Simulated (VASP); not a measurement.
# SrO (Fm-3m) in VASP: further runs, part 2 of 2

VASP 6.6.1.

## Step 4: Elastic constants, PBE

Contents of INCAR:

```
  PREC = Accurate
  ENCUT = 600
  EDIFF = 1E-8
  ISMEAR = -1
  SIGMA = 0.05
  LREAL = False
  LASPH = True
  NELM = 60
  ALGO = Normal
  ISIF = 3
  LWAVE = False
  LCHARG = False
  GGA = PE
  IBRION = 6
  NFREE = 2
  POTIM = 0.015
  NSW = 1
```

Contents of KPOINTS:

```
Automatic mesh
0
Gamma
  7 7 7
```

Contents of POSCAR:

```
SrO
1.0
    0.0000000000      2.5663000000      2.5663000000
    2.5663000000      0.0000000000      2.5663000000
    2.5663000000      2.5663000000      0.0000000000
Sr O
1 1
Direct
    0.5000000000      0.5000000000      0.5000000000
    0.0000000000      0.0000000000      0.0000000000
```

Potentials or basis: VASP PAW PBE potentials, release 64 (Sr_sv, O).

On the command line:

```
cat potpaw_PBE.64/Sr_sv/POTCAR potpaw_PBE.64/O/POTCAR > POTCAR
mpirun -np 1 vasp_std > vasp.out
```

OUTCAR:

```text
PREC = Accurate
   ENCUT = 600
   EDIFF = 1E-8
   ISMEAR = -1
   LREAL = False
   LASPH = True
   NELM = 60
   ISIF = 3
   GGA = PE
   IBRION = 6
   NFREE = 2
   POTIM = 0.015
   NSW = 1

 ion  position               nearest neighbor table
   1  0.500  0.500  0.500-   2 2.57   2 2.57   2 2.57   2 2.57   2 2.57   2 2.57
   2  0.000  0.000  0.000-   1 2.57   1 2.57   1 2.57   1 2.57   1 2.57   1 2.57

  LATTYP: Found a face centered cubic cell.
 ALAT       =     5.1326000000

  Lattice vectors:

 A1 = (   0.0000000000,   2.5663000000,   2.5663000000)
 A2 = (   2.5663000000,   0.0000000000,   2.5663000000)
 A3 = (   2.5663000000,   2.5663000000,   0.0000000000)

Analysis of symmetry for initial positions (statically):
=====================================================================
 Subroutine PRICEL returns:
 Original cell was already a primitive cell.

 Routine SETGRP: Setting up the symmetry group for a
 face centered cubic supercell.

 Subroutine GETGRP returns: Found 48 space group operations
[... 9 lines left out ...]

 Routine SETGRP: Setting up the symmetry group for a
 face centered cubic supercell.

 Subroutine GETGRP returns: Found 48 space group operations
[... 11 lines left out ...]
                                     Primitive cell

  volume of cell :      33.8028

  direct lattice vectors                    reciprocal lattice vectors
     0.000000000  2.566300000  2.566300000    -0.194833028  0.194833028  0.194833028
     2.566300000  0.000000000  2.566300000     0.194833028 -0.194833028  0.194833028
     2.566300000  2.566300000  0.000000000     0.194833028  0.194833028 -0.194833028

  length of vectors
     3.629296265  3.629296265  3.629296265     0.337460704  0.337460704  0.337460704

  position of ions in fractional coordinates (direct lattice)
     0.500000000  0.500000000  0.500000000
     0.000000000  0.000000000  0.000000000

  ion indices of the primitive-cell ions
   primitive index   ion index
                 1           1
                 2           2

----------------------------------------------------------------------------------------

 KPOINTS: Automatic mesh

Automatic generation of k-mesh.
 Grid dimensions read from file:
 generate k-points for:    7    7    7

 Generating k-lattice:

  Cartesian coordinates                     Fractional coordinates (reciprocal lattice)
    -0.027833290  0.027833290  0.027833290     0.142857143  0.000000000  0.000000000
     0.027833290 -0.027833290  0.027833290     0.000000000  0.142857143  0.000000000
     0.027833290  0.027833290 -0.027833290     0.000000000  0.000000000  0.142857143

  Length of vectors
     0.048208672  0.048208672  0.048208672
[... 576 lines left out ...]

 number of electron      15.9999997 magnetization

------------------------ aborting loop because EDIFF is reached ----------------------------------------
[... 67 lines left out ...]
--------------------------------------- Ionic step       17  -------------------------------------------

 number of electron      15.9999999 magnetization

 Free energy of the ion-electron system (eV)
  ---------------------------------------------------
  ext. energy  EPLUGINS =         0.00000000
  ---------------------------------------------------
  free energy    TOTEN  =       -12.03847249 eV

  energy without entropy =      -12.03847249  energy(sigma->0) =      -12.03847249

 E-fermi :   2.7689     XC(G=0): -10.0520

 val. band max:        1.6877387067   @ k =   0.0000   0.0000   0.0000
 cond. band min:       5.0472129511   @ k =   0.0000   0.4286   0.4286
 fundamental gap:      3.3594742445
 Fermi energy:         2.7689009964

 k-point     1 :       0.0000    0.0000    0.0000
  band No.  band energies     occupation
      1     -30.6807      2.00000
      2     -13.4095      2.00000
      3     -12.3128      2.00000
      4     -12.3128      2.00000
      5     -12.3122      2.00000
      6       1.6876      2.00000
      7       1.6876      2.00000
      8       1.6877      2.00000
      9       5.7117      0.00000
     10       7.9121      0.00000
     11       7.9129      0.00000
     12       7.9129      0.00000
[... 331 lines left out ...]
 k-point    24 :       0.0000   -0.4286    0.1429
  band No.  band energies     occupation
      1     -30.5293      2.00000
      2     -14.7937      2.00000
      3     -12.5714      2.00000
      4     -12.4286      2.00000
      5     -11.3014      2.00000
      6      -0.1942      2.00000
      7       0.6297      2.00000
      8       0.7602      2.00000
      9       8.2140      0.00000
     10       9.0471      0.00000
     11      10.6729      0.00000
     12      11.1758      0.00000

 [... further k-points ...]
[... 5 lines left out ...]
  --------------------------------------------------------------------------------------
  -------------------------------------------------------------------------------------
  Total        0.8136215      0.8078509      0.8078509      0.0000000      0.0000000      0.0000000
  in kB       38.5638812     38.2903661     38.2903661      0.0000000      0.0000000      0.0000000
  external PRESSURE =      38.3815378 kB  Pullay stress =       0.0000000 kB
[... 17 lines left out ...]
  FREE ENERGIE OF THE ION-ELECTRON SYSTEM (eV)
  ---------------------------------------------------
  free  energy   TOTEN  =       -12.0384724943 eV

  energy  without entropy=      -12.0384724943  energy(sigma->0) =      -12.03847249

 INTERNAL STRAIN TENSORS FROM STRAINED CELLS
 ============================================

 INTERNAL STRAIN TENSOR FOR ION    1 for displacements in x,y,z  (eV/Angst):
          X           Y           Z          XY          YZ          ZX
  --------------------------------------------------------------------------------
  x     0.00000     0.00000    -0.00000     0.00000     0.00000     0.00000
  y    -0.00000    -0.00000     0.00000     0.00000     0.00000     0.00000
  z    -0.00000    -0.00000     0.00000     0.00000     0.00000     0.00000

 INTERNAL STRAIN TENSORS FROM DISPLACED ATOMS
 ============================================

 INTERNAL STRAIN TENSOR FOR ION    1 for displacements in x,y,z  (eV/Angst):
          X           Y           Z          XY          YZ          ZX
  --------------------------------------------------------------------------------
  x     0.00000     0.00000     0.00000     0.00000     0.00000     0.00000
  y     0.00000     0.00000     0.00000     0.00000     0.00000     0.00000
  z     0.00000     0.00000     0.00000     0.00000     0.00000     0.00000

 INTERNAL STRAIN TENSOR FOR ION    2 for displacements in x,y,z  (eV/Angst):
          X           Y           Z          XY          YZ          ZX
  --------------------------------------------------------------------------------
  x     0.00000     0.00000     0.00000     0.00000     0.00000     0.00000
  y     0.00000     0.00000     0.00000     0.00000     0.00000     0.00000
  z     0.00000     0.00000     0.00000     0.00000     0.00000     0.00000

 Eigenvectors and eigenvalues of the dynamical matrix
 ----------------------------------------------------

   1 f  =    6.511905 THz    40.915507 2PiTHz  217.213776 cm-1    26.931064 meV
             X         Y         Z           dx          dy          dz
      2.566300  2.566300  2.566300     0.278249    0.278249   -0.000000
      0.000000  0.000000  0.000000    -0.650059   -0.650059   -0.000000
[... 21 lines left out ...]
   6 f/i=    0.003917 THz     0.024613 2PiTHz    0.130666 cm-1     0.016201 meV
             X         Y         Z           dx          dy          dz
      2.566300  2.566300  2.566300    -0.376242    0.828928   -0.128353
      0.000000  0.000000  0.000000    -0.161045    0.354812   -0.054940

--------------------------------------------------------------------------------------------------------

 ELASTIC MODULI CONTR FROM IONIC RELAXATION (kBar)
 Direction    XX          YY          ZZ          XY          YZ          ZX
 --------------------------------------------------------------------------------
 XX           0.0000      0.0000      0.0000      0.0000      0.0000      0.0000
 YY           0.0000      0.0000      0.0000      0.0000      0.0000      0.0000
 ZZ           0.0000      0.0000      0.0000      0.0000      0.0000      0.0000
 XY           0.0000      0.0000      0.0000      0.0000      0.0000      0.0000
 YZ           0.0000      0.0000      0.0000      0.0000      0.0000      0.0000
 ZX           0.0000      0.0000      0.0000      0.0000      0.0000      0.0000
 --------------------------------------------------------------------------------

 TOTAL ELASTIC MODULI (kBar)
 Direction    XX          YY          ZZ          XY          YZ          ZX
 --------------------------------------------------------------------------------
 XX        1956.3078    484.8124    484.8124      0.0000     -0.0000     -0.0000
 YY         484.8124   1956.3078    484.8124      0.0000     -0.0000      0.0000
 ZZ         484.8124    484.8124   1956.3078     -0.0000      0.0000      0.0000
 XY           0.0000      0.0000     -0.0000    538.4469      0.0000      0.0000
 YZ          -0.0000     -0.0000      0.0000      0.0000    538.4469      0.0000
 ZX          -0.0000      0.0000      0.0000      0.0000      0.0000    538.4469
 --------------------------------------------------------------------------------
```

OSZICAR:

```text
N       E                     dE             d eps       ncg     rms          rms(c)
DAV:   1     0.731526408559E+02    0.73153E+02   -0.88462E+03   480   0.140E+03
DAV:   2    -0.102532553556E+02   -0.83406E+02   -0.77987E+02   624   0.261E+02
[... 211 lines left out ...]
DAV:   3    -0.120384672611E+02    0.46210E-03   -0.14727E-03  1128   0.374E-01    0.934E-02
DAV:   4    -0.120384748391E+02   -0.75780E-05   -0.32366E-04  1168   0.159E-01    0.281E-02
DAV:   5    -0.120384730911E+02    0.17480E-05   -0.20584E-05  1100   0.413E-02    0.183E-02
DAV:   6    -0.120384725278E+02    0.56333E-06   -0.64640E-06  1116   0.296E-02    0.579E-03
DAV:   7    -0.120384724867E+02    0.41069E-07   -0.12578E-06  1220   0.104E-02    0.189E-03
DAV:   8    -0.120384724943E+02   -0.76077E-08   -0.79150E-08  1088   0.276E-03
  17 F= -.12038472E+02 E0= -.12038472E+02  d E =-.231427E-10
```

stdout:

```text
POSCAR found type information on POSCAR SrO
 POSCAR found :  2 types and       2 ions
 scaLAPACK will be used
 LDA part: xc-table for (Slater+PW92), standard interpolation
 POSCAR, INCAR and KPOINTS ok, starting setup
 FFT: planning ... GRIDC
 FFT: planning ... GRID_SOFT
 FFT: planning ... GRID
 WAVECAR not read
 entering main loop
 Found     2 degrees of freedom:
 Adding 6 more for cell shape distortion
 Finite differences POTIM= 0.01500 DOF=   8
 bond charge predicted
 Finite differences progress:
 bond charge predicted
 Finite differences progress:
 bond charge predicted
 Finite differences progress:
 bond charge predicted
 Finite differences progress:
 bond charge predicted
 Finite differences progress:
 bond charge predicted
 Finite differences progress:
 bond charge predicted
 Finite differences progress:
 bond charge predicted
 Finite differences progress:
 bond charge predicted
 Finite differences progress:
 bond charge predicted
 Finite differences progress:
 bond charge predicted
 Finite differences progress:
 bond charge predicted
 Finite differences progress:
 bond charge predicted
 Finite differences progress:
 bond charge predicted
 Finite differences progress:
 bond charge predicted
 Finite differences progress:
 bond charge predicted
 Finite differences progress:
```

Wall time 7.9 min (1 thread of Intel Xeon Platinum 8488C (Sapphire Rapids), shared host); peak memory 0.26 GiB.

What came out:

```
Elastic constants C11, C12, C44                         : 199, 52, 54 GPa
Voigt bulk modulus                                      : 101 GPa
Highest phonon frequency at Γ, LO-TO splitting left out : 217 cm⁻¹
```

Phonon frequencies in cm⁻¹ (negative: imaginary):
```
              q point        frequencies
(0.000, 0.000, 0.000)  0 0 0 217 217 217
```

Elastic tensor in Voigt notation (GPa, in the Cartesian axes of the cell as first typed):
```
199  52  52   0   0   0
 52 199  52   0   0   0
 52  52 199   0   0   0
  0   0   0  54   0   0
  0   0   0   0  54   0
  0   0   0   0   0  54
```

Clamped-ion elastic tensor (GPa):
```
199  52  52   0   0   0
 52 199  52   0   0   0
 52  52 199   0   0   0
  0   0   0  54   0   0
  0   0   0   0  54   0
  0   0   0   0   0  54
```

On the elastic constants: the cell is under a pressure of 3.8 GPa, the mean of the first three numbers on the first "in kB" line of OUTCAR. That line isn't among those quoted here. By convention, VASP's IBRION = 6 tables give the curvature of the energy in logarithmic strain, while the moduli and stability follow from the slopes of stress against strain. In a stressed cell the two differ by the pressure in the nine constants of the upper-left block (C11, C12, …, C33). So 3.8 GPa was added to those nine, and the others, such as C44, are unchanged. That makes C11 199 GPa in place of 196, and the Voigt bulk modulus 101 GPa in place of 98. The table in the OUTCAR excerpt is as VASP printed it.

Caveat: the cell is under stress, which shifts elastic constants.

## Step 5: Vibrations by perturbation theory, PBEsol

Contents of INCAR:

```
SYSTEM = SrO
  PREC = Accurate
  ENCUT = 520
  EDIFF = 1E-8
  ISMEAR = 0
  SIGMA = 0.01
  LREAL = .False.
  LASPH = .True.
  NELM = 100
  ALGO = Normal
  ISIF = 2
  LWAVE = .False.
  LCHARG = .False.
  GGA = PS
  IBRION = 8
  NSW = 1
  LEPSILON = .True.
```

Contents of KPOINTS:

```
Automatic mesh
0
Gamma
  7 7 7
  0 0 0
```

POSCAR is that of step 4.

Potentials or basis: VASP PAW PBE potentials, release 64 (Sr_sv, O).

On the command line:

```
cat potpaw_PBE.64/Sr_sv/POTCAR potpaw_PBE.64/O/POTCAR > POTCAR
mpirun -np 1 vasp_std > vasp.out
```

OUTCAR:

```text
SYSTEM = SrO
   PREC = Accurate
   ENCUT = 520
   EDIFF = 1E-8
   ISMEAR = 0
   LREAL = .False.
   LASPH = .True.
   NELM = 100
   ISIF = 2
   GGA = PS
   IBRION = 8
   NSW = 1
   LEPSILON = .True.

 ion  position               nearest neighbor table
   1  0.500  0.500  0.500-   2 2.57   2 2.57   2 2.57   2 2.57   2 2.57   2 2.57
   2  0.000  0.000  0.000-   1 2.57   1 2.57   1 2.57   1 2.57   1 2.57   1 2.57

  LATTYP: Found a face centered cubic cell.
 ALAT       =     5.1326000000

  Lattice vectors:

 A1 = (   0.0000000000,   2.5663000000,   2.5663000000)
 A2 = (   2.5663000000,   0.0000000000,   2.5663000000)
 A3 = (   2.5663000000,   2.5663000000,   0.0000000000)

Analysis of symmetry for initial positions (statically):
=====================================================================
 Subroutine PRICEL returns:
 Original cell was already a primitive cell.
[... 593 lines left out ...]

 SECOND DERIVATIVES (NOT SYMMETRIZED)
 ------------------------------------
               1X          1Y          1Z          2X          2Y          2Z
  1X    -2.127951    0.000000    0.000000    2.127951    0.000000    0.000000
  1Y     0.000000   -2.127951    0.000000    0.000000    2.127951    0.000000
  1Z     0.000000    0.000000   -2.127951    0.000000    0.000000    2.127951
  2X     2.124379    0.000000    0.000000   -2.124379    0.000000    0.000000
  2Y     0.000000    2.124379    0.000000    0.000000   -2.124379    0.000000
  2Z     0.000000    0.000000    2.124379    0.000000    0.000000   -2.124379

 Eigenvectors and eigenvalues of the dynamical matrix
 ----------------------------------------------------

   1 f  =    6.195599 THz    38.928096 2PiTHz  206.662936 cm-1    25.622927 meV
             X         Y         Z           dx          dy          dz
      2.566300  2.566300  2.566300     0.000000   -0.393230    0.000000
      0.000000  0.000000  0.000000     0.000000    0.919440    0.000000
[... 21 lines left out ...]
   6 f/i=    0.001882 THz     0.011823 2PiTHz    0.062768 cm-1     0.007782 meV
             X         Y         Z           dx          dy          dz
      2.566300  2.566300  2.566300     0.325319    0.788033    0.344298
      0.000000  0.000000  0.000000     0.139134    0.337030    0.147251

--------------------------------------------------------------------------------------------------------

 MACROSCOPIC STATIC DIELECTRIC TENSOR IONIC CONTRIBUTION
 ------------------------------------------------------
          15.241602     0.000000     0.000000
           0.000000    15.241602     0.000000
           0.000000     0.000000    15.241602
 ------------------------------------------------------

 ELASTIC MODULI CONTR FROM IONIC RELAXATION (kBar)
 Direction    XX          YY          ZZ          XY          YZ          ZX
 --------------------------------------------------------------------------------
 XX           0.0000      0.0000      0.0000      0.0000      0.0000      0.0000
 YY           0.0000      0.0000      0.0000      0.0000      0.0000      0.0000
 ZZ           0.0000      0.0000      0.0000      0.0000      0.0000      0.0000
 XY           0.0000      0.0000      0.0000      0.0000      0.0000      0.0000
 YZ           0.0000      0.0000      0.0000      0.0000      0.0000      0.0000
 ZX           0.0000      0.0000      0.0000      0.0000      0.0000      0.0000
 --------------------------------------------------------------------------------

 PIEZOELECTRIC TENSOR IONIC CONTR  for field in x, y, z        (C/m^2)
          XX          YY          ZZ          XY          YZ          ZX
  --------------------------------------------------------------------------------
  x     0.00000     0.00000     0.00000     0.00000     0.00000     0.00000
  y     0.00000     0.00000     0.00000     0.00000     0.00000     0.00000
  z     0.00000     0.00000     0.00000     0.00000     0.00000     0.00000
```

OSZICAR:

```text
N       E                     dE             d eps       ncg     rms          rms(c)
DAV:   1     0.696856903438E+02    0.69686E+02   -0.81794E+03   480   0.126E+03
DAV:   2    -0.111136543559E+02   -0.80799E+02   -0.73729E+02   664   0.252E+02
DAV:   3    -0.145368794080E+02   -0.34232E+01   -0.34040E+01   704   0.467E+01
[... 236 lines left out ...]
RMM:   9    -0.363543122197E+00   -0.67188E-06    0.14764E-07  2112   0.825E-04    0.115E-04
RMM:  10    -0.363543923921E+00   -0.80172E-06    0.48984E-07  2205   0.308E-04    0.362E-05
RMM:  11    -0.363544299517E+00   -0.37560E-06   -0.69472E-08  2229   0.119E-04    0.304E-05
RMM:  12    -0.363544339482E+00   -0.39965E-07    0.33394E-08  2223   0.532E-05    0.347E-06
RMM:  13    -0.363544305171E+00    0.34312E-07    0.15285E-08  2213   0.239E-05    0.458E-06
RMM:  14    -0.363544306634E+00   -0.14631E-08   -0.81568E-09  2115   0.131E-05    0.105E-06
 Linear response finished
```

It took 2.3 min on 1 thread of Intel Xeon 6975P-C (Granite Rapids), shared host; peak memory 0.2 GiB.

Results:

| Item | Value |
| --- | --- |
| Electronic dielectric tensor (diagonal) | 3.89 |
| Born charges (mean of the diagonal) | Sr +2.46; O -2.46 e |
| Highest phonon frequency at Γ, LO-TO splitting left out | 207 cm⁻¹ |

Phonon frequencies in cm⁻¹ (negative: imaginary):
| q point | frequencies |
| --- | --- |
| (0.000, 0.000, 0.000) | 0 0 0 207 207 207 |

Electronic dielectric tensor:
```
3.89 0.00 0.00
0.00 3.89 0.00
0.00 0.00 3.89
```

Born effective charge tensors (e):
atom 1, Sr
```
2.46 0.00 0.00
0.00 2.46 0.00
0.00 0.00 2.46
```
atom 2, O
```
-2.46  0.00  0.00
 0.00 -2.46  0.00
 0.00  0.00 -2.46
```

Caveat: the PAW data sets were made with another functional, which shifts forces and pressure a little.
